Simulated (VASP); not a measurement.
# Si3N4 (P6_3/m) in VASP: electric field gradients with r2SCAN

Aim: the electric field gradients of Si3N4 with r2SCAN.

Everything below comes from runs of VASP 6.6.1. Logs are shortened: lines on timing, memory, paths and dates and some standing lists are left out, and cuts for length are marked.

### 1 The cell of the first run

It takes space group P6_3/m (No. 176, hexagonal). The conventional cell has a = 7.604 Å, b = 7.604 Å, c = 2.906 Å, α = 90.00°, β = 90.00°, γ = 120.00°. Si (site symmetry m) has 4 N at 1.73 to 1.74 Å within 2.3 Å. N (site symmetry m) has 3 Si at 1.74 Å within 2.3 Å. Within 2.3 Å of N (site symmetry -6) lie 3 Si at 1.73 Å.

### 2 Electric field gradients, r2SCAN

File POSCAR:

```
Si3N4
1.0
    7.6044000000      0.0000000000      0.0000000000
   -3.8022000000      6.5856035805      0.0000000000
    0.0000000000      0.0000000000      2.9063000000
Si N
6 8
Direct
    0.7679797071      0.1740937654      0.2500000000
    0.5938859417      0.7679797071      0.7500000000
    0.8259062346      0.5938859417      0.2500000000
    0.2320202929      0.8259062346      0.7500000000
    0.4061140583      0.2320202929      0.2500000000
    0.1740937654      0.4061140583      0.7500000000
    0.0299692778      0.3298825530      0.2500000000
    0.7000867248      0.0299692778      0.7500000000
    0.6701174470      0.7000867248      0.2500000000
    0.9700307222      0.6701174470      0.7500000000
    0.2999132752      0.9700307222      0.2500000000
    0.3298825530      0.2999132752      0.7500000000
    0.6666666667      0.3333333333      0.2500000000
    0.3333333333      0.6666666667      0.7500000000
```

File INCAR.step1:

```
SYSTEM = Si3N4
PREC = Accurate
ENCUT = 520
ISMEAR = -1
SIGMA = 0.02
LREAL = .False.
LASPH = .True.
NELM = 60
NBANDS = 45
GGA = PE
ALGO = Normal
EDIFF = 1E-4
LWAVE = .True.
LCHARG = .False.
```

File INCAR.step2:

```
SYSTEM = Si3N4
PREC = Accurate
ENCUT = 520
EDIFF = 1E-8
ISMEAR = -1
SIGMA = 0.02
LREAL = .False.
LASPH = .True.
NELM = 60
ALGO = Normal
ISIF = 2
LWAVE = .False.
LCHARG = .False.
METAGGA = R2SCAN
LMIXTAU = .True.
LEFG = .True.
NBANDS = 45
ISTART = 1
```

File KPOINTS:

```
regular mesh
0
Gamma
  4 4 10
  0 0 0
```

Potentials or basis: VASP PAW PBE potentials, release 64 (Si, N).

The run is started by

```sh
$ cat potpaw_PBE.64/Si/POTCAR potpaw_PBE.64/N/POTCAR > POTCAR
$ cp INCAR.step1 INCAR
$ mpirun -np 1 vasp_std > vasp.out
$ cp INCAR.step2 INCAR
$ mpirun -np 1 vasp_std > vasp.out
```

OUTCAR:

```text
SYSTEM = Si3N4
   PREC = Accurate
   ENCUT = 520
   EDIFF = 1E-8
   ISMEAR = -1
   LREAL = .False.
   LASPH = .True.
   NELM = 60
   ISIF = 2
   METAGGA = R2SCAN
   ISTART = 1

 ion  position               nearest neighbor table
   1  0.768  0.174  0.250-  13 1.73   7 1.74   8 1.74   8 1.74   3 3.00   5 3.00   2 3.05   2 3.05
                             6 3.05   6 3.05
   2  0.594  0.768  0.750-  14 1.73   8 1.74   9 1.74   9 1.74   6 3.00   4 3.00   1 3.05   1 3.05
                             3 3.05   3 3.05
   3  0.826  0.594  0.250-  13 1.73   9 1.74  10 1.74  10 1.74   1 3.00   5 3.00   4 3.05   4 3.05
                             2 3.05   2 3.05
   4  0.232  0.826  0.750-  14 1.73  10 1.74  11 1.74  11 1.74   6 3.00   2 3.00   5 3.05   5 3.05
                             3 3.05   3 3.05
   5  0.406  0.232  0.250-  13 1.73  11 1.74  12 1.74  12 1.74   3 3.00   1 3.00   4 3.05   4 3.05
                             6 3.05   6 3.05
   6  0.174  0.406  0.750-  14 1.73  12 1.74   7 1.74   7 1.74   4 3.00   2 3.00   1 3.05   1 3.05
                             5 3.05   5 3.05
   7  0.030  0.330  0.250-   1 1.74   6 1.74   6 1.74
   8  0.700  0.030  0.750-   2 1.74   1 1.74   1 1.74
   9  0.670  0.700  0.250-   3 1.74   2 1.74   2 1.74
  10  0.970  0.670  0.750-   4 1.74   3 1.74   3 1.74
  11  0.300  0.970  0.250-   5 1.74   4 1.74   4 1.74
  12  0.330  0.300  0.750-   6 1.74   5 1.74   5 1.74
  13  0.667  0.333  0.250-   1 1.73   3 1.73   5 1.73
  14  0.333  0.667  0.750-   4 1.73   6 1.73   2 1.73

  LATTYP: Found a hexagonal cell.
 ALAT       =     7.6044000000
 C/A-ratio  =     0.3821866288

  Lattice vectors:

 A1 = (   7.6044000000,   0.0000000000,   0.0000000000)
 A2 = (  -3.8022000000,   6.5856035805,   0.0000000000)
 A3 = (   0.0000000000,   0.0000000000,   2.9063000000)

Analysis of symmetry for initial positions (statically):
=====================================================================
 Subroutine PRICEL returns:
 Original cell was already a primitive cell.

 Routine SETGRP: Setting up the symmetry group for a
 hexagonal supercell.

 Subroutine GETGRP returns: Found 12 space group operations
 (whereof  6 operations were pure point group operations)
 out of a pool of 24 trial point group operations.

The static configuration has the point symmetry S_6 .
 The point group associated with its full space group is C_6h.

Analysis of symmetry for dynamics (positions and initial velocities):
=====================================================================
 Subroutine PRICEL returns:
 Original cell was already a primitive cell.

 Routine SETGRP: Setting up the symmetry group for a
 hexagonal supercell.

 Subroutine GETGRP returns: Found 12 space group operations
 (whereof  6 operations were pure point group operations)
 out of a pool of 24 trial point group operations.

The dynamic configuration has the point symmetry S_6 .
 The point group associated with its full space group is C_6h.

 Subroutine INISYM returns: Found 12 space group operations
 (whereof  6 operations are pure point group operations),
 and found     1 'primitive' translations

----------------------------------------------------------------------------------------

                                     Primitive cell

  volume of cell :     145.5462

  direct lattice vectors                    reciprocal lattice vectors
     7.604400000  0.000000000  0.000000000     0.131502814  0.075923185  0.000000000
    -3.802200000  6.585603580  0.000000000     0.000000000  0.151846370  0.000000000
     0.000000000  0.000000000  2.906300000     0.000000000  0.000000000  0.344080102

  length of vectors
     7.604400000  7.604400000  2.906300000     0.151846370  0.151846370  0.344080102

  position of ions in fractional coordinates (direct lattice)
     0.767979707  0.174093765  0.250000000
     0.593885942  0.767979707  0.750000000
     0.825906235  0.593885942  0.250000000
     0.232020293  0.825906235  0.750000000
     0.406114058  0.232020293  0.250000000
     0.174093765  0.406114058  0.750000000
     0.029969278  0.329882553  0.250000000
     0.700086725  0.029969278  0.750000000
     0.670117447  0.700086725  0.250000000
     0.970030722  0.670117447  0.750000000
     0.299913275  0.970030722  0.250000000
     0.329882553  0.299913275  0.750000000
     0.666666667  0.333333333  0.250000000
     0.333333333  0.666666667  0.750000000

  ion indices of the primitive-cell ions
   primitive index   ion index
                 1           1
                 2           2
                 3           3
[... 94 lines left out ...]
   NUPDOWN=      -1.0000    fix difference up-down
   EMIN   =  10.00;   EMAX   =-10.00  energy-range for DOS
   EFERMI =   0.00;   METHOD = LEGACY
   ISMEAR =    -1;   SIGMA  =   0.02  broadening in eV -4-tet -1-fermi 0-gaus
   EFERMI_NEDOS =   21; number of points for ismear=-14 and -15
   IALGO  =     38    algorithm
   IMIX   =      4    mixing-type and parameters
     AMIX     =   0.40;   BMIX     =  1.00
     AMIX_MAG =   1.60;   BMIX_MAG =  1.00
  volume/ion in A,a.u.               =      10.40        70.16
  Fermi-wavevector in a.u.,A,eV,Ry     =   1.244900  2.352520 21.085986  1.549776
  Thomas-Fermi vector in A             =   2.379146
   LORBIT       =      0    0 simple, 1 ext, 2 COOP (PROOUT), +10 PAW based schemes
   METAGGA = R2SCAN    functional components
   LHFCALC =     F    Hartree Fock is set to
   AEXX    =    0.0000 exact exchange contribution
   IVDW    =     0    specifies the selected vdW correction
   LEPSILON=     F    determine dielectric tensor
   LRPA    =     F    only Hartree local field effects (RPA)
 non-spin polarized calculation
  energy-cutoff  :      520.00
  volume of cell :      145.55
 maximum number of plane-waves:      3965
 NGX is ok and might be reduce to    60

 number of electron      63.9999992 magnetization

 Free energy of the ion-electron system (eV)
  ---------------------------------------------------
  ext. energy  EPLUGINS =         0.00000000
  ---------------------------------------------------
  free energy    TOTEN  =      -144.16371858 eV

  energy without entropy =     -144.16371858  energy(sigma->0) =     -144.16371858

 E-fermi :   6.9371     XC(G=0): -11.3736

 val. band max:        6.5209855049   @ k =   0.0000   0.0000   0.2000
 cond. band min:      11.5099882721   @ k =   0.0000   0.0000   0.0000
 fundamental gap:      4.9890027672
 Fermi energy:         6.9371314829

 k-point     1 :       0.0000    0.0000    0.0000
  band No.  band energies     occupation
      1     -12.5797      2.00000
      2     -11.1043      2.00000
      3     -11.1043      2.00000
      4     -10.4405      2.00000
      5     -10.3203      2.00000
      6     -10.3203      2.00000
[... 1117 lines left out ...]
     43      14.9026      0.00000
     44      14.9026      0.00000
 [bands above 44 left out]

------------------------ aborting loop because EDIFF is reached ----------------------------------------

  FORCE on cell =-STRESS in cart. coord.  units (eV):
  Direction    XX          YY          ZZ          XY          YZ          ZX
  --------------------------------------------------------------------------------------
  -------------------------------------------------------------------------------------
  Total       -0.1987565     -0.1987565     -0.4418809      0.0000011     -0.0000000      0.0000000
  in kB       -2.1879179     -2.1879179     -4.8642385      0.0000116     -0.0000000      0.0000000
  external PRESSURE =      -3.0800247 kB  Pullay stress =       0.0000000 kB

 VOLUME and BASIS-vectors are now :
 -----------------------------------------------------------------------------
  energy-cutoff  :      520.00
  volume of cell :      145.55
      direct lattice vectors                 reciprocal lattice vectors
     7.604400000  0.000000000  0.000000000     0.131502814  0.075923185  0.000000000
    -3.802200000  6.585603580  0.000000000     0.000000000  0.151846370  0.000000000
     0.000000000  0.000000000  2.906300000     0.000000000  0.000000000  0.344080102

 POSITION                                       TOTAL-FORCE (eV/Angst)
 -----------------------------------------------------------------------------------
      5.17809      1.14651      0.72657         0.019367      0.036728     -0.000000
      1.59613      5.05761      2.17972        -0.022124      0.035136      0.000000
      4.02245      3.91110      0.72657        -0.041491     -0.001592      0.000000
     -1.37589      5.43909      2.17972        -0.019367     -0.036728     -0.000000
      2.20607      1.52799      0.72657         0.022124     -0.035136      0.000000
     -0.22025      2.67451      2.17972         0.041491      0.001592     -0.000000
     -1.02638      2.17248      0.72657         0.024622      0.014090     -0.000000
      5.20979      0.19737      2.17972         0.000109      0.028369     -0.000000
      2.43397      4.61049      0.72657        -0.024513      0.014279     -0.000000
      4.82858      4.41313      2.17972        -0.024622     -0.014090     -0.000000
     -1.40759      6.38824      0.72657        -0.000109     -0.028369     -0.000000
      1.36823      1.97511      2.17972         0.024513     -0.014279      0.000000
      3.80220      2.19520      0.72657         0.000000      0.000000      0.000000
     -0.00000      4.39040      2.17972         0.000000      0.000000      0.000000
 -----------------------------------------------------------------------------------
    total drift:                                0.000000     -0.000000     -0.000000

  FREE ENERGIE OF THE ION-ELECTRON SYSTEM (eV)
  ---------------------------------------------------
  free  energy   TOTEN  =      -144.1637185802 eV

  energy  without entropy=     -144.1637185801  energy(sigma->0) =     -144.16371858

 Electric field gradients (V/A^2)
---------------------------------------------------------------------
 ion       V_xx      V_yy      V_zz      V_xy      V_xz      V_yz
---------------------------------------------------------------------
   1       0.204     3.815    -4.019     7.383     0.000    -0.000
   2      -3.482     7.501    -4.019    -5.256    -0.000    -0.000
   3       9.307    -5.288    -4.019    -2.128    -0.000    -0.000
   4       0.204     3.815    -4.019     7.383     0.000    -0.000
   5      -3.482     7.501    -4.019    -5.256    -0.000    -0.000
   6       9.307    -5.288    -4.019    -2.128     0.000    -0.000
   7       1.789   -27.303    25.514    30.047     0.000    -0.000
   8     -46.052    20.538    25.514    -2.427    -0.000    -0.000
   9       5.992   -31.506    25.514   -27.621     0.000     0.000
  10       1.789   -27.303    25.514    30.047    -0.000     0.000
  11     -46.052    20.538    25.514    -2.427    -0.000    -0.000
  12       5.992   -31.506    25.514   -27.621     0.000    -0.000
  13      23.242    23.242   -46.484     0.000     0.000     0.000
  14      23.242    23.242   -46.484     0.000     0.000    -0.000
---------------------------------------------------------------------

 Electric field gradients after diagonalization (V/A^2)
 (convention: |V_zz| > |V_xx| > |V_yy|)
----------------------------------------------------------------------
 ion       V_xx      V_yy      V_zz     asymmetry (V_yy - V_xx)/ V_zz
----------------------------------------------------------------------
   1      -5.592    -4.019     9.610       0.164
   2      -5.592    -4.019     9.611       0.164
   3      -5.592    -4.019     9.611       0.164
   4      -5.592    -4.019     9.610       0.164
   5      -5.592    -4.019     9.611       0.164
   6      -5.592    -4.019     9.611       0.164
   7      25.514    20.626   -46.140       0.106
   8      25.514    20.626   -46.140       0.106
   9      25.514    20.626   -46.140       0.106
  10      25.514    20.626   -46.140       0.106
  11      25.514    20.626   -46.140       0.106
  12      25.514    20.626   -46.140       0.106
  13      23.243    23.242   -46.484       0.000
  14      23.243    23.242   -46.484       0.000
----------------------------------------------------------------------

           NMR quadrupolar parameters

 Cq : quadrupolar parameter    Cq=e*Q*V_zz/h
 eta: asymmetry parameters     (V_yy - V_xx)/ V_zz
 Q  : nuclear electric quadrupole moment in mb (millibarn)
----------------------------------------------------------------------
 ion       Cq(MHz)       eta       Q (mb)
----------------------------------------------------------------------
   1       0.023       0.164       1.000
   2       0.023       0.164       1.000
   3       0.023       0.164       1.000
   4       0.023       0.164       1.000
   5       0.023       0.164       1.000
   6       0.023       0.164       1.000
   7      -0.112       0.106       1.000
   8      -0.112       0.106       1.000
   9      -0.112       0.106       1.000
  10      -0.112       0.106       1.000
  11      -0.112       0.106       1.000
  12      -0.112       0.106       1.000
  13      -0.112       0.000       1.000
  14      -0.112       0.000       1.000
----------------------------------------------------------------------
```

It took 6.4 min on 1 thread of Intel Xeon 6975P-C (Granite Rapids), shared host; peak memory 0.37 GiB.

What came out:

* Free energy: -144.1637 eV
* Pressure: -0.3 GPa
* Largest force: 0.042 eV/Å
* Band gap on the k mesh: 4.99 eV (least direct gap 5.19 eV)
* Largest electric field gradient by atom: Si +9.6; N -46.1, -46.5 (each value once) V/Å²

Forces in eV/Å, atoms in the order of the input:
```
Si   0.019  0.037  0.000
Si  -0.022  0.035  0.000
Si  -0.041 -0.002  0.000
Si  -0.019 -0.037  0.000
Si   0.022 -0.035  0.000
Si   0.041  0.002  0.000
N    0.025  0.014  0.000
N    0.000  0.028  0.000
N   -0.025  0.014  0.000
N   -0.025 -0.014  0.000
N    0.000 -0.028  0.000
N    0.025 -0.014  0.000
N    0.000  0.000  0.000
N    0.000  0.000  0.000
```

Electric field gradients, principal values (V/Å²):
```csv
atom,least,middle,greatest (by size)
1 Si,-4.019,-5.592,9.610
2 Si,-4.019,-5.592,9.611
3 Si,-4.019,-5.592,9.611
4 Si,-4.019,-5.592,9.610
5 Si,-4.019,-5.592,9.611
6 Si,-4.019,-5.592,9.611
7 N,20.626,25.514,-46.140
8 N,20.626,25.514,-46.140
9 N,20.626,25.514,-46.140
10 N,20.626,25.514,-46.140
11 N,20.626,25.514,-46.140
12 N,20.626,25.514,-46.140
13 N,23.242,23.243,-46.484
14 N,23.242,23.243,-46.484
```

Caveat: without QUAD_EFG the Cq values of the log hold for a quadrupole moment of 1 mb, not for the nuclei; the PAW data sets were made with another functional, which shifts forces and pressure a little. A k mesh can miss the band edges.
